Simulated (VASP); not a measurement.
# Cu (Fm-3m) in VASP: a series of runs

The runs below take Cu through single point, with LDA.

Program: VASP 6.6.1. These are calculated values, not measurements. Logs are shortened: lines on timing, memory, paths and dates and some standing lists are left out, and cuts for length are marked.

### 1 The cell of the first run

Symmetry: Fm-3m, No. 225, cubic system. The conventional cell has a = 3.518 Å, b = 3.518 Å, c = 3.518 Å, α = 90.00°, β = 90.00°, γ = 90.00°. Cu (site symmetry m-3m) has 12 Cu at 2.49 Å within 3.3 Å.

### 2 Single point, LDA

The input, INCAR:

```
SYSTEM = Cu
PREC = Accurate
ENCUT = 600
EDIFF = 1E-6
ISMEAR = 0
SIGMA = 0.1
LREAL = .False.
LASPH = .True.
NELM = 120
ALGO = Normal
ISIF = 2
LWAVE = .False.
LCHARG = .False.
GGA = CA
NBANDS = 12
GGA_COMPAT = .False.
```

The input, KPOINTS:

```
Automatic mesh
0
Gamma
  20 20 20
  0 0 0
```

The input, POSCAR:

```
Cu
1.0
    0.0000000000      1.7589678522      1.7589678522
    1.7589678522      0.0000000000      1.7589678522
    1.7589678522      1.7589678522      0.0000000000
Cu
1
Direct
    0.0000000000      0.0000000000      0.0000000000
```

Potentials or basis: VASP PAW LDA potentials, release 64 (Cu).

The run is started by

```console
> cat potpaw_LDA.64/Cu/POTCAR > POTCAR
> mpirun -np 1 vasp_std > vasp.out
```

OUTCAR:

```text
SYSTEM = Cu
   PREC = Accurate
   ENCUT = 600
   EDIFF = 1E-6
   ISMEAR = 0
   LREAL = .False.
   LASPH = .True.
   NELM = 120
   ISIF = 2
   GGA = CA

 ion  position               nearest neighbor table
   1  0.000  0.000  0.000-

  LATTYP: Found a face centered cubic cell.
 ALAT       =     3.5179357044

  Lattice vectors:

 A1 = (   0.0000000000,   1.7589678522,   1.7589678522)
 A2 = (   1.7589678522,   0.0000000000,   1.7589678522)
 A3 = (   1.7589678522,   1.7589678522,   0.0000000000)

Analysis of symmetry for initial positions (statically):
=====================================================================
 Subroutine PRICEL returns:
 Original cell was already a primitive cell.

 Routine SETGRP: Setting up the symmetry group for a
 face centered cubic supercell.

 Subroutine GETGRP returns: Found 48 space group operations
 (whereof 48 operations were pure point group operations)
 out of a pool of 48 trial point group operations.

The static configuration has the point symmetry O_h .

Analysis of symmetry for dynamics (positions and initial velocities):
=====================================================================
 Subroutine PRICEL returns:
 Original cell was already a primitive cell.

 Routine SETGRP: Setting up the symmetry group for a
 face centered cubic supercell.

 Subroutine GETGRP returns: Found 48 space group operations
 (whereof 48 operations were pure point group operations)
 out of a pool of 48 trial point group operations.

The dynamic configuration has the point symmetry O_h .

 Subroutine INISYM returns: Found 48 space group operations
 (whereof 48 operations are pure point group operations),
 and found     1 'primitive' translations

----------------------------------------------------------------------------------------

                                     Primitive cell

  volume of cell :      10.8844

  direct lattice vectors                    reciprocal lattice vectors
     0.000000000  1.758967852  1.758967852    -0.284257611  0.284257611  0.284257611
     1.758967852  0.000000000  1.758967852     0.284257611 -0.284257611  0.284257611
     1.758967852  1.758967852  0.000000000     0.284257611  0.284257611 -0.284257611

  length of vectors
     2.487556192  2.487556192  2.487556192     0.492348625  0.492348625  0.492348625

  position of ions in fractional coordinates (direct lattice)
     0.000000000  0.000000000  0.000000000

  ion indices of the primitive-cell ions
   primitive index   ion index
                 1           1

----------------------------------------------------------------------------------------

 KPOINTS: Automatic mesh

Automatic generation of k-mesh.
 Grid dimensions read from file:
 generate k-points for:   20   20   20

 Generating k-lattice:

  Cartesian coordinates                     Fractional coordinates (reciprocal lattice)
    -0.014212881  0.014212881  0.014212881     0.050000000  0.000000000  0.000000000
     0.014212881 -0.014212881  0.014212881     0.000000000  0.050000000  0.000000000
     0.014212881  0.014212881 -0.014212881     0.000000000  0.000000000  0.050000000

  Length of vectors
     0.024617431  0.024617431  0.024617431

  Shift w.r.t. Gamma in fractional coordinates (k-lattice)
     0.000000000  0.000000000  0.000000000

 Subroutine IBZKPT returns following result:
 ===========================================

 Found    256 irreducible k-points:

 Following reciprocal coordinates:
            Coordinates               Weight
  0.000000  0.000000  0.000000      1.000000
  0.050000  0.000000  0.000000      8.000000
  0.100000  0.000000  0.000000      8.000000
  0.150000  0.000000  0.000000      8.000000
  0.200000  0.000000  0.000000      8.000000
  0.250000  0.000000  0.000000      8.000000
[... 16 lines left out ...]
 -0.400000  0.050000  0.000000     24.000000
 -0.350000  0.050000  0.000000     24.000000
 [... further k-points ...]
   k-points           NKPTS =    256   k-points in BZ     NKDIM =    256   number of bands    NBANDS=     12
   number of dos      NEDOS =    301   number of ions     NIONS =      1
   total plane-waves  NPLWV =   8000
   dimension x,y,z NGX =    20 NGY =   20 NGZ =   20
   dimension x,y,z NGXF=    40 NGYF=   40 NGZF=   40
   ions per type =               1
   NGX,Y,Z   is equivalent  to a cutoff of  13.37, 13.37, 13.37 a.u.
   NGXF,Y,Z  is equivalent  to a cutoff of  26.73, 26.73, 26.73 a.u.
 SYSTEM =  Cu
   PREC   = accura    normal or accurate (medium, high low for compatibility)
   ISTART =      0    job   : 0-new  1-cont  2-samecut
   ICHARG =      2    charge: 1-file 2-atom 10-const
   ISPIN  =      1    spin polarized calculation?
   LNONCOLLINEAR =      F non collinear calculations
   LSORBIT =      F    spin-orbit coupling
   LASPH  =      T    aspherical Exc in radial PAW
   ENCUT  =  600.0 eV  44.10 Ry    6.64 a.u.   4.97  4.97  4.97*2*pi/ulx,y,z
   NELM   =    120;   NELMIN=  2; NELMDL= -5     # of ELM steps
   EDIFF  = 0.1E-05   stopping-criterion for ELM
   LREAL  =      F    real-space projection
[... 7 lines left out ...]
   TEBEG  =    0.0;   TEEND  =   0.0 temperature during run
   PSTRESS=    0.0 pullay stress
   NELECT =      11.0000    total number of electrons
   NUPDOWN=      -1.0000    fix difference up-down
   EMIN   =  10.00;   EMAX   =-10.00  energy-range for DOS
   EFERMI =   0.00;   METHOD = LEGACY
   ISMEAR =     0;   SIGMA  =   0.10  broadening in eV -4-tet -1-fermi 0-gaus
   EFERMI_NEDOS =   21; number of points for ismear=-14 and -15
   IALGO  =     38    algorithm
   IMIX   =      4    mixing-type and parameters
     AMIX     =   0.40;   BMIX     =  1.00
     AMIX_MAG =   1.60;   BMIX_MAG =  1.00
  volume/ion in A,a.u.               =      10.88        73.45
  Fermi-wavevector in a.u.,A,eV,Ry     =   1.642875  3.104583 36.722640  2.699038
  Thomas-Fermi vector in A             =   2.733104
   LORBIT       =      0    0 simple, 1 ext, 2 COOP (PROOUT), +10 PAW based schemes
   GGA     = CA    functional components
   LHFCALC =     F    Hartree Fock is set to
   AEXX    =    0.0000 exact exchange contribution
   IVDW    =     0    specifies the selected vdW correction
   LEPSILON=     F    determine dielectric tensor
   LRPA    =     F    only Hartree local field effects (RPA)
 non-spin polarized calculation
 Gauss-broadening in eV      SIGMA  =   0.10
  energy-cutoff  :      600.00
  volume of cell :       10.88
 maximum number of plane-waves:       380
   NGX =  9   NGY =  9   NGZ =  9

 number of electron      10.9999998 magnetization

 Free energy of the ion-electron system (eV)
  ---------------------------------------------------
  ext. energy  EPLUGINS =         0.00000000
  ---------------------------------------------------
  free energy    TOTEN  =        -4.70904734 eV

  energy without entropy =       -4.70779779  energy(sigma->0) =       -4.70842256

 E-fermi :   8.3825     XC(G=0): -13.5866

 val. band max:        8.3262963677   @ k =   0.4500   0.3000   0.0000
 cond. band min:       8.3932715515   @ k =   0.5000   0.2500   0.1000
 fundamental gap:      0.0669751838
 Fermi energy:         8.3824898209

 k-point     1 :       0.0000    0.0000    0.0000
  band No.  band energies     occupation
      1      -1.5799      2.00000
      2       5.0722      2.00000
      3       5.0722      2.00000
      4       5.0722      2.00000
      5       6.0229      2.00000
      6       6.0229      2.00000
      7      31.7310      0.00000
      8      34.8549      0.00000
      9      34.8549      0.00000
     10      34.8549      0.00000
     11      37.4738      0.00000
     12      37.4738      0.00000

 k-point     2 :       0.0500    0.0000    0.0000
  band No.  band energies     occupation
      1      -1.4832      2.00000
      2       5.0498      2.00000
      3       5.0921      2.00000
      4       5.0921      2.00000
      5       6.0148      2.00000
      6       6.0148      2.00000
      7      31.2995      0.00000
      8      33.5296      0.00000
      9      34.5506      0.00000
     10      34.5506      0.00000
     11      37.9070      0.00000
     12      37.9070      0.00000

 k-point     3 :       0.1000    0.0000    0.0000
  band No.  band energies     occupation
      1      -1.1958      2.00000
      2       4.9877      2.00000
      3       5.1453      2.00000
      4       5.1453      2.00000
      5       5.9963      2.00000
      6       5.9963      2.00000
      7      29.3953      0.00000
      8      32.6808      0.00000
      9      33.9547      0.00000
     10      33.9547      0.00000
     11      38.8481      0.00000
     12      38.8481      0.00000

 k-point     4 :       0.1500    0.0000    0.0000
  band No.  band energies     occupation
      1      -0.7275      2.00000
      2       4.9016      2.00000
      3       5.2112      2.00000
      4       5.2112      2.00000
      5       5.9871      2.00000
      6       5.9871      2.00000
      7      26.7849      0.00000
      8      32.4001      0.00000
      9      33.3551      0.00000
     10      33.3551      0.00000
     11      39.3188      0.00000
     12      39.7141      0.00000

 k-point     5 :       0.2000    0.0000    0.0000
  band No.  band energies     occupation
      1      -0.0979      2.00000
      2       4.8188      2.00000
      3       5.2556      2.00000
      4       5.2556      2.00000
      5       6.0187      2.00000
      6       6.0187      2.00000
      7      24.1236      0.00000
      8      32.1064      0.00000
      9      32.8342      0.00000
     10      32.8342      0.00000
     11      39.3385      0.00000
     12      39.3781      0.00000

 k-point     6 :       0.2500    0.0000    0.0000
  band No.  band energies     occupation
      1       0.6532      2.00000
      2       4.7840      2.00000
      3       5.2520      2.00000
      4       5.2520      2.00000
      5       6.1127      2.00000
      6       6.1127      2.00000
      7      21.5432      0.00000
      8      31.7175      0.00000
      9      32.4114      0.00000
     10      32.4114      0.00000
     11      38.2193      0.00000
     12      38.2193      0.00000

 k-point     7 :       0.3000    0.0000    0.0000
  band No.  band energies     occupation
      1       1.4450      2.00000
      2       4.8762      2.00000
      3       5.2074      2.00000
      4       5.2074      2.00000
      5       6.2546      2.00000
      6       6.2546      2.00000
      7      19.0939      0.00000
      8      31.2755      0.00000
      9      32.0882      0.00000
     10      32.0882      0.00000
     11      37.0571      0.00000
     12      37.0571      0.00000

 k-point     8 :       0.3500    0.0000    0.0000
  band No.  band energies     occupation
      1       2.1300      2.00000
      2       5.1467      2.00000
      3       5.1467      2.00000
      4       5.2238      2.00000
      5       6.4092      2.00000
      6       6.4092      2.00000
      7      16.8213      0.00000
      8      30.8518      0.00000
      9      31.8595      0.00000
     10      31.8595      0.00000
     11      36.0697      0.00000
     12      36.0697      0.00000
[... 166 lines left out ...]
 k-point    20 :       0.4500    0.0500    0.0000
  band No.  band energies     occupation
      1       2.7680      2.00000
      2       5.0235      2.00000
      3       5.0993      2.00000
      4       5.9876      2.00000
      5       6.6474      2.00000
      6       7.1296      2.00000
      7      13.7231      0.00000
      8      29.7997      0.00000
      9      30.4791      0.00000
     10      31.3520      0.00000
     11      35.6508      0.00000
     12      36.1578      0.00000

 k-point    21 :       0.5000    0.0500    0.0000
  band No.  band energies     occupation
      1       2.8558      2.00000
      2       5.0030      2.00000
      3       5.0737      2.00000
      4       6.2394      2.00000
      5       6.6694      2.00000
      6       7.6315      2.00000
      7      12.6640      0.00000
      8      29.5403      0.00000
      9      30.8152      0.00000
     10      30.9891      0.00000
     11      35.5828      0.00000
     12      35.7726      0.00000

 k-point    22 :      -0.4500    0.0500    0.0000
  band No.  band energies     occupation
      1       2.8400      2.00000
      2       5.0120      2.00000
      3       5.0743      2.00000
      4       6.2154      2.00000
      5       6.6269      2.00000
      6       7.5167      2.00000
      7      12.8997      0.00000
      8      29.3090      0.00000
      9      30.9279      0.00000
     10      31.3368      0.00000
     11      35.1912      0.00000
     12      36.0436      0.00000

 k-point    23 :      -0.4000    0.0500    0.0000
  band No.  band energies     occupation
      1       2.7070      2.00000
      2       5.0485      2.00000
      3       5.1016      2.00000
      4       5.8663      2.00000
      5       6.5247      2.00000
      6       7.0155      2.00000
      7      14.2609      0.00000
      8      29.1570      0.00000
      9      31.1227      0.00000
     10      32.0216      0.00000
     11      35.0008      0.00000
     12      36.4419      0.00000

 k-point    24 :      -0.3500    0.0500    0.0000
  band No.  band energies     occupation
      1       2.3702      2.00000
      2       5.1058      2.00000
      3       5.1516      2.00000
      4       5.2914      2.00000
      5       6.3768      2.00000
      6       6.6933      2.00000
      7      16.1737      0.00000
      8      29.1249      0.00000
      9      31.5143      0.00000
     10      32.7977      0.00000
     11      35.0703      0.00000
     12      36.9183      0.00000

 [... further k-points ...]

------------------------ aborting loop because EDIFF is reached ----------------------------------------

  FORCE on cell =-STRESS in cart. coord.  units (eV):
  Direction    XX          YY          ZZ          XY          YZ          ZX
  --------------------------------------------------------------------------------------
  -------------------------------------------------------------------------------------
  Total        0.0668363      0.0668363      0.0668363     -0.0000000     -0.0000000      0.0000000
  in kB        9.8382790      9.8382790      9.8382790     -0.0000000     -0.0000000      0.0000000
  external PRESSURE =       9.8382790 kB  Pullay stress =       0.0000000 kB

 VOLUME and BASIS-vectors are now :
 -----------------------------------------------------------------------------
  energy-cutoff  :      600.00
  volume of cell :       10.88
      direct lattice vectors                 reciprocal lattice vectors
     0.000000000  1.758967852  1.758967852    -0.284257611  0.284257611  0.284257611
     1.758967852  0.000000000  1.758967852     0.284257611 -0.284257611  0.284257611
     1.758967852  1.758967852  0.000000000     0.284257611  0.284257611 -0.284257611

 POSITION                                       TOTAL-FORCE (eV/Angst)
 -----------------------------------------------------------------------------------
      0.00000      0.00000      0.00000         0.000000     -0.000000      0.000000
 -----------------------------------------------------------------------------------
    total drift:                                0.000000      0.000000      0.000000

  FREE ENERGIE OF THE ION-ELECTRON SYSTEM (eV)
  ---------------------------------------------------
  free  energy   TOTEN  =        -4.7090473418 eV

  energy  without entropy=       -4.7077977857  energy(sigma->0) =       -4.70842256
```

Wall time 30 s (1 thread of Intel Xeon (Emerald Rapids), shared host); peak memory 0.15 GiB.

What came out:

- Free energy: -4.7090 eV
- Pressure: 1.0 GPa
- Band gap on the k mesh: zero (an odd number of electrons rules out a gap without spin polarisation)

### 3 Single point, LDA

This run uses another cell than the first one, of 11.37 Å³/atom.

The input, INCAR:

```
PREC     = Accurate       # precision mode
ENCUT    = 600            # plane-wave cutoff, eV
EDIFF    = 1E-6           # SCF threshold, eV
ISMEAR   = 0              # smearing method
SIGMA    = 0.1            # smearing width, eV
LREAL    = False          # projectors in reciprocal space
LASPH    = True           # aspherical terms in the spheres
NELM     = 120            # most SCF steps
ALGO     = Normal         # electronic algorithm
ISIF     = 2              # what is computed and relaxed
LWAVE    = False          # write WAVECAR
LCHARG   = True           # write CHGCAR
GGA      = CA             # functional
LELF     = True           # ELF
LVHAR    = True         
NBANDS   = 12             # bands
GGA_COMPAT= False
```

The input, KPOINTS:

```
Automatic mesh
0
Gamma
  8 8 8
```

The input, POSCAR:

```
Cu
1.0
    0.0000000000      1.7850000000      1.7850000000
    1.7850000000      0.0000000000      1.7850000000
    1.7850000000      1.7850000000      0.0000000000
Cu
1
Direct
    0.0000000000      0.0000000000      0.0000000000
```

Potentials or basis: VASP PAW LDA potentials, release 64 (Cu).

The run is started by

```console
> cat potpaw_LDA.64/Cu/POTCAR > POTCAR
> mpirun -np 1 vasp_std > vasp.out
```

Run time: 5.7 s. Hardware: 1 thread of Intel Xeon 8481C, shared host; peak memory 0.12 GiB.

It converged, with:

| Item | Value |
| --- | --- |
| Free energy | -4.6661 eV |
| Pressure | -5.6 GPa |
| Band gap on the k mesh | zero (an odd number of electrons rules out a gap without spin polarisation) |

Levels at points of the mesh, in eV from the Fermi level:
| k point | band 3 | band 4 | band 5 | band 6 | band 7 | band 8 | band 9 | band 10 |
| --- | --- | --- | --- | --- | --- | --- | --- | --- |
| (0.00, 0.00, 0.00) | -3.11 | -3.11 | -2.22 | -2.22 | 23.05 | 25.81 | 25.81 | 25.81 |
| (0.50, 0.00, 0.00) | -3.14 | -1.62 | -1.62 | -1.02 | 3.99 | 21.54 | 22.57 | 22.57 |
| (0.50, 0.50, 0.00) | -1.63 | -1.47 | -1.47 | 1.53 | 7.45 | 13.36 | 13.36 | 18.10 |

Caveat: the k points lie up to 0.38 Å⁻¹ apart, too coarse for converged energies and pressures of a metal.

The gap in the log of VASP goes by the Fermi energy; the results here count the filled bands.